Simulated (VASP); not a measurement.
# WSe2 (P-3m1) in VASP: further runs

The runs below take WSe2 through single point, with LDA+U.

Everything below comes from runs of VASP 6.6.1. Logs are shortened: lines on timing, memory, paths and dates and some standing lists are left out, and cuts for length are marked.

### Step 1. The cell of the first run

Symmetry: P-3m1, No. 164, trigonal system. The conventional cell has a = 3.764 Å, b = 3.764 Å, c = 6.071 Å, α = 90.00°, β = 90.00°, γ = 120.00°. W (site symmetry -3m) has 6 Se at 2.66 Å within 3.5 Å. Within 3.5 Å of Se (site symmetry 3m) lie 3 W at 2.66 Å.

### Step 2. Single point, LDA+U, collinear spin

INCAR reads:

```
ALGO = Fast ; EDIFF = 1E-6
ENCUT = 520 ; GGA = CA
ISIF = 2 ; ISMEAR = 0
ISPIN = 2 ; LASPH = True
LCHARG = False ; LDAU = True
LDAUJ = 0 0 ; LDAUL = 2 -1
LDAUPRINT = 1 ; LDAUTYPE = 2
LDAUU = 2 0 ; LMAXMIX = 4
LORBIT = 11 ; LREAL = False
LWAVE = False ; MAGMOM = 2 2 0 0 0 0
NBANDS = 39 ; NELM = 150
PREC = Accurate ; SIGMA = 0.05
```

KPOINTS reads:

```
k-points
0
Gamma
  6 6 2
```

POSCAR reads:

```
WSe2
1.0
    3.7635277800      0.0000000000      0.0000000000
   -1.8817638900      3.2593106700      0.0000000000
    0.0000000000      0.0000000000     12.1427028400
W Se
2 4
Direct
    0.0000000000      0.0000000000      0.0000000000
    0.0000000000      0.0000000000      0.5000000000
    0.3333333333      0.6666666667      0.1260000000
    0.6666666667      0.3333333333      0.3740000000
    0.3333333333      0.6666666667      0.6260000000
    0.6666666667      0.3333333333      0.8740000000
```

Potentials or basis: VASP PAW LDA potentials, release 64 (W_sv, Se).

Started as:

```sh
cat potpaw_LDA.64/W_sv/POTCAR potpaw_LDA.64/Se/POTCAR > POTCAR
mpirun -np 1 vasp_std > vasp.out
```

OUTCAR:

```text
EDIFF = 1E-6
   ENCUT = 520
   GGA = CA
   ISIF = 2
   ISMEAR = 0
   ISPIN = 2
   LASPH = True
   LORBIT = 11
   LREAL = False
   NELM = 150
   PREC = Accurate

 ion  position               nearest neighbor table
   1  0.000  0.000  0.000-   3 2.66   6 2.66   6 2.66   3 2.66   6 2.66   3 2.66
   2  0.000  0.000  0.500-   4 2.66   5 2.66   4 2.66   5 2.66   4 2.66   5 2.66
   3  0.333  0.667  0.126-   1 2.66   1 2.66   1 2.66
   4  0.667  0.333  0.374-   2 2.66   2 2.66   2 2.66
   5  0.333  0.667  0.626-   2 2.66   2 2.66   2 2.66
   6  0.667  0.333  0.874-   1 2.66   1 2.66   1 2.66

  LATTYP: Found a hexagonal cell.
 ALAT       =     3.7635277800
 C/A-ratio  =     3.2264150950

  Lattice vectors:

 A1 = (   3.7635277800,   0.0000000000,   0.0000000000)
 A2 = (  -1.8817638900,   3.2593106700,   0.0000000000)
 A3 = (   0.0000000000,   0.0000000000,  12.1427028400)

Analysis of symmetry for initial positions (statically):
=====================================================================
 Subroutine PRICEL returns following result:

  LATTYP: Found a hexagonal cell.
 ALAT       =     3.7635277800
 C/A-ratio  =     1.6132075475
[... 12 lines left out ...]
 Subroutine GETGRP returns: Found 12 space group operations
 (whereof 12 operations were pure point group operations)
 out of a pool of 24 trial point group operations.

The static configuration has the point symmetry D_3d.

Analysis of symmetry for dynamics (positions and initial velocities):
=====================================================================
 Subroutine PRICEL returns following result:

  LATTYP: Found a hexagonal cell.
 ALAT       =     3.7635277800
 C/A-ratio  =     1.6132075475
[... 12 lines left out ...]
 Subroutine GETGRP returns: Found 12 space group operations
 (whereof 12 operations were pure point group operations)
 out of a pool of 24 trial point group operations.

The dynamic configuration has the point symmetry D_3d.

Analysis of structural, dynamic, and magnetic symmetry:
=====================================================================
 Subroutine PRICEL returns following result:

  LATTYP: Found a hexagonal cell.
 ALAT       =     3.7635277800
 C/A-ratio  =     1.6132075475
[... 12 lines left out ...]
 Subroutine GETGRP returns: Found 12 space group operations
 (whereof 12 operations were pure point group operations)
 out of a pool of 24 trial point group operations.

The overall configuration has the point symmetry D_3d.

[... 197 lines left out ...]
  o =  0.3818  v =  0.0000  0.0000  1.0000 -0.0000  0.0000  0.0000  0.0000  0.0000  0.0000  0.0000      0.0000  0.0000  0.0000  0.0000  0.0000  0.0000  0.0000  0.0000  0.0000  0.0000

 number of electron      52.0000005 magnetization       0.1416868

 Free energy of the ion-electron system (eV)
  ---------------------------------------------------
  ext. energy  EPLUGINS =         0.00000000
  ---------------------------------------------------
  free energy    TOTEN  =       -40.29826883 eV

  energy without entropy =      -40.29568624  energy(sigma->0) =      -40.29697753

 E-fermi :   4.4029     XC(G=0): -10.0821

 val. band max:        4.3684129394   @ k =   0.3333   0.1667   0.5000
 cond. band min:       4.4090739178   @ k =   0.3333   0.3333   0.0000
 fundamental gap:      0.0406609785
 Fermi energy:         4.4029007079

 spin component 1

 k-point     1 :       0.0000    0.0000    0.0000
  band No.  band energies     occupation
      1     -70.4938      1.00000
      2     -70.4938      1.00000
      3     -34.9268      1.00000
      4     -34.9268      1.00000
      5     -34.9268      1.00000
      6     -34.9268      1.00000
[... 563 lines left out ...]
     37      11.6525      0.00000
     38      11.6527      0.00000
 Fermi energy:         4.4029007079

 spin component 2

 k-point     1 :       0.0000    0.0000    0.0000
  band No.  band energies     occupation
      1     -70.4666      1.00000
      2     -70.4666      1.00000
      3     -34.9174      1.00000
      4     -34.9174      1.00000
      5     -34.9174      1.00000
      6     -34.9174      1.00000
[... 563 lines left out ...]
     37      11.6532      0.00000
     38      11.6546      0.00000
 [bands above 38 left out]

------------------------ aborting loop because EDIFF is reached ----------------------------------------

  FORCE on cell =-STRESS in cart. coord.  units (eV):
  Direction    XX          YY          ZZ          XY          YZ          ZX
  --------------------------------------------------------------------------------------
  -------------------------------------------------------------------------------------
  Total      -16.8496078    -16.8496079     -7.4114774     -0.0000000      0.0000000      0.0000000
  in kB     -181.2442041   -181.2442047    -79.7221715     -0.0000000      0.0000000      0.0000000
  external PRESSURE =    -147.4035268 kB  Pullay stress =       0.0000000 kB

 VOLUME and BASIS-vectors are now :
 -----------------------------------------------------------------------------
  energy-cutoff  :      520.00
  volume of cell :      148.95
      direct lattice vectors                 reciprocal lattice vectors
     3.763527780  0.000000000  0.000000000     0.265708149  0.153406671  0.000000000
    -1.881763890  3.259310670  0.000000000     0.000000000  0.306813342  0.000000000
     0.000000000  0.000000000 12.142702840     0.000000000  0.000000000  0.082353988

 POSITION                                       TOTAL-FORCE (eV/Angst)
 -----------------------------------------------------------------------------------
      0.00000      0.00000      0.00000         0.000000      0.000000     -0.000000
      0.00000      0.00000      6.07135         0.000000      0.000000     -0.000000
     -0.00000      2.17287      1.52998        -0.000000      0.000000     -0.908161
      1.88176      1.08644      4.54137         0.000000      0.000000      0.908161
     -0.00000      2.17287      7.60133         0.000000     -0.000000     -0.908161
      1.88176      1.08644     10.61272        -0.000000     -0.000000      0.908161
 -----------------------------------------------------------------------------------
    total drift:                               -0.000000     -0.000000      0.000000

  FREE ENERGIE OF THE ION-ELECTRON SYSTEM (eV)
  ---------------------------------------------------
  free  energy   TOTEN  =       -40.2982688309 eV

  energy  without entropy=      -40.2956862388  energy(sigma->0) =      -40.29697753

 total charge

# of ion       s       p       d       tot
------------------------------------------
    1        2.328   6.195   3.127  11.650
    2        2.328   6.195   3.127  11.650
    3        1.475   2.276   0.050   3.801
    4        1.475   2.276   0.050   3.801
    5        1.475   2.276   0.050   3.801
    6        1.475   2.276   0.050   3.801
--------------------------------------------------
tot         10.556  21.495   6.453  38.504

 magnetization (x)

# of ion       s       p       d       tot
------------------------------------------
    1        0.001   0.001   0.062   0.064
    2        0.001   0.001   0.062   0.064
    3       -0.000  -0.004   0.000  -0.003
    4       -0.000  -0.004   0.000  -0.003
    5       -0.000  -0.004   0.000  -0.003
    6       -0.000  -0.004   0.000  -0.003
--------------------------------------------------
tot          0.002  -0.014   0.126   0.114
```

stdout:

```text
POSCAR found type information on POSCAR W Se
 POSCAR found :  2 types and       6 ions
 scaLAPACK will be used
 LDA part: xc-table for (Slater(with rela. corr.)+CA(PZ))
 , standard interpolation
 POSCAR, INCAR and KPOINTS ok, starting setup
 FFT: planning ... GRIDC
 FFT: planning ... GRID_SOFT
 FFT: planning ... GRID
 WAVECAR not read
 entering main loop
```

It took 5.8 min on 1 thread of Oxide Virtual Turin-like, shared host; peak memory 0.25 GiB.

What came out:

| Item | Value |
| --- | --- |
| Free energy | -40.2983 eV |
| Pressure | -14.7 GPa |
| Largest force | 0.908 eV/Å |
| Net moment | 0.14 μB per cell |
| Site moments | W +0.06; Se -0.00 μB |
| Valence electrons inside the program's atomic spheres | W 11.65; Se 3.80 |

Forces in eV/Å, atoms in the order of the input:
```
W    0.000  0.000  0.000
W    0.000  0.000  0.000
Se   0.000  0.000 -0.908
Se   0.000  0.000  0.908
Se   0.000  0.000 -0.908
Se   0.000  0.000  0.908
```

Stress tensor (GPa, compression positive):
```
-18.12   0.00   0.00
  0.00 -18.12   0.00
  0.00   0.00  -7.97
```

Eigenvalues of the final occupation matrices:
| site | spin | trace | eigenvalues |
| --- | --- | --- | --- |
| site 1 d | 1 | 1.62 | 0.26 0.26 0.35 0.35 0.38 |
| site 1 d | 2 | 1.55 | 0.26 0.28 0.28 0.37 0.37 |
| site 2 d | 1 | 1.62 | 0.26 0.26 0.35 0.35 0.38 |
| site 2 d | 2 | 1.55 | 0.26 0.28 0.28 0.37 0.37 |

Caveat: the stress differs along the axes, from -18 to -8 GPa; spin-orbit coupling is left out, which moves the levels of the heavy elements.

### Step 3. Single point, LDA+U, collinear spin

INCAR reads:

```
PREC = Accurate
ENCUT = 520
EDIFF = 1E-6
ISMEAR = 0
SIGMA = 0.05
LREAL = F
LASPH = T
NELM = 150
ALGO = Normal
ISIF = 2
LWAVE = F
LCHARG = F
ISPIN = 2
MAGMOM = 1.58 -1.58 -0.06 0.06 0.06 -0.06
LORBIT = 11
LMAXMIX = 4
LDAU = T
LDAUTYPE = 2
LDAUL = 2 -1
LDAUU = 2 0
LDAUJ = 0 0
LDAUPRINT = 1
NBANDS = 39
```

KPOINTS reads:

```
Automatic mesh
0
Gamma
  6 6 2
```

POSCAR is that of step 2.

Potentials or basis: VASP PAW LDA potentials, release 64 (W_sv, Se).

Started as:

```sh
cat potpaw_LDA.64/W_sv/POTCAR potpaw_LDA.64/Se/POTCAR > POTCAR
mpirun -np 1 vasp_std > vasp.out
```

Run time: 4.1 min. Hardware: 1 thread of Oxide Virtual Turin-like, shared host; peak memory 0.25 GiB.

It converged, with:

```yaml
Free_energy: -40.2979 eV
Pressure: -14.7 GPa
Largest_force: 0.896 eV/Å
Band_gap_on_the_k_mesh: zero (filled and empty bands overlap)
Net_moment: 0.00 μB per cell
Site_moments: W +0.07, -0.07; Se -0.00, +0.00 (each value once) μB
Valence_electrons_inside_the_program's_atomic_spheres: W 11.65; Se 3.80
```

Forces in eV/Å, atoms in the order of the input:
```
W    0.000  0.000  0.000
W    0.000  0.000  0.000
Se   0.000  0.000 -0.896
Se   0.000  0.000  0.896
Se   0.000  0.000 -0.896
Se   0.000  0.000  0.896
```

Stress tensor (GPa, compression positive):
```
-18.13   0.00   0.00
  0.00 -18.13   0.00
  0.00   0.00  -7.88
```

Levels at points of the mesh, in eV from the Fermi level:
Spin up:
| k point | band 24 | band 25 | band 26 | band 27 | band 28 | band 29 |
| --- | --- | --- | --- | --- | --- | --- |
| (0.00, 0.00, 0.00) | -0.67 | -0.67 | -0.65 | -0.65 | -0.48 | -0.10 |
| (0.50, 0.00, 0.00) | -1.73 | -1.09 | -0.90 | 0.40 | 0.45 | 0.56 |
| (0.00, 0.00, 0.50) | -0.75 | -0.71 | -0.71 | -0.67 | -0.67 | 0.08 |
| (0.50, 0.00, 0.50) | -2.04 | -0.97 | -0.90 | 0.40 | 0.45 | 0.56 |
Spin down:
```
           k point  band 24  band 25  band 26  band 27  band 28  band 29
(0.00, 0.00, 0.00)    -0.67    -0.67    -0.65    -0.65    -0.48    -0.10
(0.50, 0.00, 0.00)    -1.73    -1.09    -0.90     0.40     0.45     0.56
(0.00, 0.00, 0.50)    -0.75    -0.71    -0.71    -0.67    -0.67     0.08
(0.50, 0.00, 0.50)    -2.04    -0.97    -0.90     0.40     0.45     0.56
```

Eigenvalues of the final occupation matrices:
| site | spin | trace | eigenvalues |
| --- | --- | --- | --- |
| site 1 d | 1 | 1.62 | 0.26 0.26 0.35 0.35 0.39 |
| site 1 d | 2 | 1.55 | 0.25 0.28 0.28 0.37 0.37 |
| site 2 d | 1 | 1.55 | 0.25 0.28 0.28 0.37 0.37 |
| site 2 d | 2 | 1.62 | 0.26 0.26 0.35 0.35 0.39 |

Caveat: the stress differs along the axes, from -18 to -8 GPa; spin-orbit coupling is left out, which moves the levels of the heavy elements.

The gap in the log of VASP goes by the Fermi energy; the results here count the filled bands.